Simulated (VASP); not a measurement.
# MoS2 in VASP: single point with PBE

Aim: the single point of MoS2 with PBE.

Program: VASP 6.6.1. These are calculated values, not measurements. Logs are shortened: lines on timing, memory, paths and dates and some standing lists are left out, and cuts for length are marked.

**1. The cell of the first run**

The cell holds a slab with vacuum, 6 atoms: a = 3.172 Å, b = 3.172 Å, c = 43.380 Å, α = 90.00°, β = 90.00°, γ = 120.00°.

**2. Single point, PBE**

Contents of INCAR:

```
SYSTEM = MoS2
  ALGO = Normal
  DIPOL = 0.5 0.5 0.323
  EDIFF = 1E-6
  ENCUT = 400
  GGA = PE
  GGA_COMPAT = .False.
  IDIPOL = 3
  ISIF = 2
  ISMEAR = 0
  LASPH = .True.
  LCHARG = .True.
  LDIPOL = .True.
  LELF = .True.
  LREAL = .False.
  LVACPOTAV = .True.
  LVHAR = .True.
  LWAVE = .False.
  NBANDS = 35
  NELM = 120
  NELMDL = -8
  PREC = Accurate
  SIGMA = 0.01
```

Contents of KPOINTS:

```
k-points
0
Gamma
  18 18 1
  0 0 0
```

Contents of POSCAR:

```
MoS2
1.0
    3.1715252497      0.0000000000      0.0000000000
   -1.5857626249      2.7466214350      0.0000000000
    0.0000000000      0.0000000000     43.3800358432
Mo S
2 4
Direct
    0.3333333333      0.6666666667      0.2440306543
    0.3333333333      0.6666666667      0.4014275491
    0.6666666667      0.3333333333      0.2799015575
    0.6666666667      0.3333333333      0.2081639242
    0.6666666667      0.3333333333      0.4372942792
    0.6666666667      0.3333333333      0.3655566459
```

Potentials or basis: VASP PAW PBE potentials, release 64 (Mo_sv, S).

Run with:

```sh
$ cat potpaw_PBE.64/Mo_sv/POTCAR potpaw_PBE.64/S/POTCAR > POTCAR
$ mpirun -np 1 vasp_std > vasp.out
```

OUTCAR:

```text
SYSTEM = MoS2
   EDIFF = 1E-6
   ENCUT = 400
   GGA = PE
   ISIF = 2
   ISMEAR = 0
   LASPH = .True.
   LREAL = .False.
   NELM = 120
   NELMDL = -8
   PREC = Accurate

 ion  position               nearest neighbor table
   1  0.333  0.667  0.244-   4 2.40   4 2.40   4 2.40   3 2.40   3 2.40   3 2.40
   2  0.333  0.667  0.401-   5 2.40   5 2.40   5 2.40   6 2.40   6 2.40   6 2.40
   3  0.667  0.333  0.280-   1 2.40   1 2.40   1 2.40
   4  0.667  0.333  0.208-   1 2.40   1 2.40   1 2.40
   5  0.667  0.333  0.437-   2 2.40   2 2.40   2 2.40
   6  0.667  0.333  0.366-   2 2.40   2 2.40   2 2.40

  LATTYP: Found a hexagonal cell.
 ALAT       =     3.1715252497
 C/A-ratio  =    13.6779727191

  Lattice vectors:

 A1 = (   3.1715252497,   0.0000000000,   0.0000000000)
 A2 = (  -1.5857626249,   2.7466214350,   0.0000000000)
 A3 = (   0.0000000000,   0.0000000000,  43.3800358432)

Analysis of symmetry for initial positions (statically):
=====================================================================
 Subroutine PRICEL returns:
 Original cell was already a primitive cell.

 Routine SETGRP: Setting up the symmetry group for a
 hexagonal supercell.

 Subroutine GETGRP returns: Found 12 space group operations
 (whereof  6 operations were pure point group operations)
 out of a pool of 24 trial point group operations.

The static configuration has the point symmetry C_3v.
 The point group associated with its full space group is D_3h.

Analysis of symmetry for dynamics (positions and initial velocities):
=====================================================================
 Subroutine PRICEL returns:
 Original cell was already a primitive cell.

 Routine SETGRP: Setting up the symmetry group for a
 hexagonal supercell.

 Subroutine GETGRP returns: Found 12 space group operations
 (whereof  6 operations were pure point group operations)
 out of a pool of 24 trial point group operations.

The dynamic configuration has the point symmetry C_3v.
 The point group associated with its full space group is D_3h.

 Subroutine INISYM returns: Found 12 space group operations
 (whereof  6 operations are pure point group operations),
 and found     1 'primitive' translations

----------------------------------------------------------------------------------------

                                     Primitive cell

  volume of cell :     377.8826
[... 104 lines left out ...]
   ISYM   =      2    0-nonsym 1-usesym 2-fastsym
   POTIM  = 0.5000    time-step for ionic-motion
   TEBEG  =    0.0;   TEEND  =   0.0 temperature during run
   PSTRESS=    0.0 pullay stress
   NELECT =      52.0000    total number of electrons
   NUPDOWN=      -1.0000    fix difference up-down
   EMIN   =  10.00;   EMAX   =-10.00  energy-range for DOS
   EFERMI =   0.00;   METHOD = LEGACY
   ISMEAR =     0;   SIGMA  =   0.01  broadening in eV -4-tet -1-fermi 0-gaus
   EFERMI_NEDOS =   21; number of points for ismear=-14 and -15
   IALGO  =     38    algorithm
   IMIX   =      4    mixing-type and parameters
     AMIX     =   0.40;   BMIX     =  1.00
     AMIX_MAG =   1.60;   BMIX_MAG =  1.00
  volume/ion in A,a.u.               =      62.98       425.01
  Fermi-wavevector in a.u.,A,eV,Ry     =   0.845195  1.597187  9.719387  0.714355
  Thomas-Fermi vector in A             =   1.960344
   LORBIT       =      0    0 simple, 1 ext, 2 COOP (PROOUT), +10 PAW based schemes
   GGA     = PE    functional components
   LHFCALC =     F    Hartree Fock is set to
   AEXX    =    0.0000 exact exchange contribution
   IVDW    =     0    specifies the selected vdW correction
   LEPSILON=     F    determine dielectric tensor
   LRPA    =     F    only Hartree local field effects (RPA)
 non-spin polarized calculation
 Gauss-broadening in eV      SIGMA  =   0.01
  energy-cutoff  :      400.00
  volume of cell :      377.88
 maximum number of plane-waves:      6917
 NGX is ok and might be reduce to    24
   NGX = 11   NGY = 11   NGZ =141

 number of electron      51.9999998 magnetization

 dipolmoment           0.000000      0.000000      0.000001 electrons x Angstroem

 Free energy of the ion-electron system (eV)
  ---------------------------------------------------
  ext. energy  EPLUGINS =         0.00000000
  ---------------------------------------------------
  free energy    TOTEN  =       -43.67215191 eV

  energy without entropy =      -43.67215191  energy(sigma->0) =      -43.67215191

 E-fermi :  -1.9640     XC(G=0):  -3.3689

 val. band max:       -2.0662501614   @ k =   0.0000   0.0000   0.0000
 cond. band min:      -0.6114529586   @ k =   0.3333   0.3333   0.0000
 fundamental gap:      1.4547972028
 Fermi energy:        -1.9640384972

 k-point     1 :       0.0000    0.0000    0.0000
  band No.  band energies     occupation
      1     -63.1448      2.00000
      2     -63.1448      2.00000
      3     -37.2985      2.00000
      4     -37.2985      2.00000
      5     -37.0818      2.00000
      6     -37.0818      2.00000
[... 901 lines left out ...]
     34       2.0928      0.00000
     35       4.0380      0.00000

 [... further k-points ...]

------------------------ aborting loop because EDIFF is reached ----------------------------------------

 vacuum level on the upper side and lower side of the slab       (xc-potential included)        -0.144        -0.146

  FORCE on cell =-STRESS in cart. coord.  units (eV):
  Direction    XX          YY          ZZ          XY          YZ          ZX
  --------------------------------------------------------------------------------------
  -------------------------------------------------------------------------------------
  Total        0.9778746      0.9778746      1.3714007     -0.0000000      0.0000000      0.0000000
  in kB        4.1460722      4.1460722      5.8145763     -0.0000000      0.0000000      0.0000000
  external PRESSURE =       4.7022403 kB  Pullay stress =       0.0000000 kB

 VOLUME and BASIS-vectors are now :
 -----------------------------------------------------------------------------
  energy-cutoff  :      400.00
  volume of cell :      377.88
      direct lattice vectors                 reciprocal lattice vectors
     3.171525250  0.000000000  0.000000000     0.315305703  0.182041833  0.000000000
    -1.585762625  2.746621435  0.000000000     0.000000000  0.364083666  0.000000000
     0.000000000  0.000000000 43.380035843     0.000000000  0.000000000  0.023052079

 POSITION                                       TOTAL-FORCE (eV/Angst)
 -----------------------------------------------------------------------------------
     -0.00000      1.83108     10.58606        -0.000000      0.000000     -0.012173
     -0.00000      1.83108     17.41394        -0.000000      0.000000      0.012173
      1.58576      0.91554     12.14214         0.000000      0.000000      0.130585
      1.58576      0.91554      9.03016         0.000000     -0.000000     -0.203119
      1.58576      0.91554     18.96984         0.000000     -0.000000      0.203119
      1.58576      0.91554     15.85786         0.000000      0.000000     -0.130585
 -----------------------------------------------------------------------------------
    total drift:                                0.000000     -0.000000      0.000010

  FREE ENERGIE OF THE ION-ELECTRON SYSTEM (eV)
  ---------------------------------------------------
  free  energy   TOTEN  =       -43.6721519121 eV

  energy  without entropy=      -43.6721519121  energy(sigma->0) =      -43.67215191

 vacuum level on the upper side and lower side of the slab         3.616         3.615
```

OSZICAR:

```text
N       E                     dE             d eps       ncg     rms          rms(c)
DAV:   1     0.389530587933E+03    0.38953E+03   -0.23314E+04  3270   0.960E+02
DAV:   2    -0.128015293310E+02   -0.40233E+03   -0.39386E+03  3556   0.261E+02
DAV:   3    -0.458752530373E+02   -0.33074E+02   -0.32767E+02  3285   0.708E+01
[... 20 lines left out ...]
DAV:  24    -0.436721344781E+02   -0.71043E-05   -0.87017E-08  1812   0.952E-04    0.105E-03
DAV:  25    -0.436721481863E+02   -0.13708E-04   -0.52782E-07  1949   0.161E-03    0.880E-04
DAV:  26    -0.436721498902E+02   -0.17039E-05   -0.36529E-08  1715   0.621E-04    0.574E-04
DAV:  27    -0.436721513650E+02   -0.14748E-05   -0.38517E-08  1616   0.548E-04    0.132E-04
DAV:  28    -0.436721519121E+02   -0.54709E-06   -0.97252E-09  1535   0.273E-04
   1 F= -.43672152E+02 E0= -.43672152E+02  d E =-.739880E-50
```

Run time: 9.5 min. Hardware: 1 thread of Oxide Virtual Turin-like, shared host; peak memory 0.51 GiB.

Results:

- Free energy: -43.6722 eV
- Largest force: 0.203 eV/Å
- Band gap on the k mesh: 1.45 eV (least direct gap 1.69 eV)
- Ionisation potential of the upper face: 5.68 eV

Forces on the atoms (eV/Å):
```
Mo   0.000  0.000 -0.012
Mo   0.000  0.000  0.012
S    0.000  0.000  0.131
S    0.000  0.000 -0.203
S    0.000  0.000  0.203
S    0.000  0.000 -0.131
```
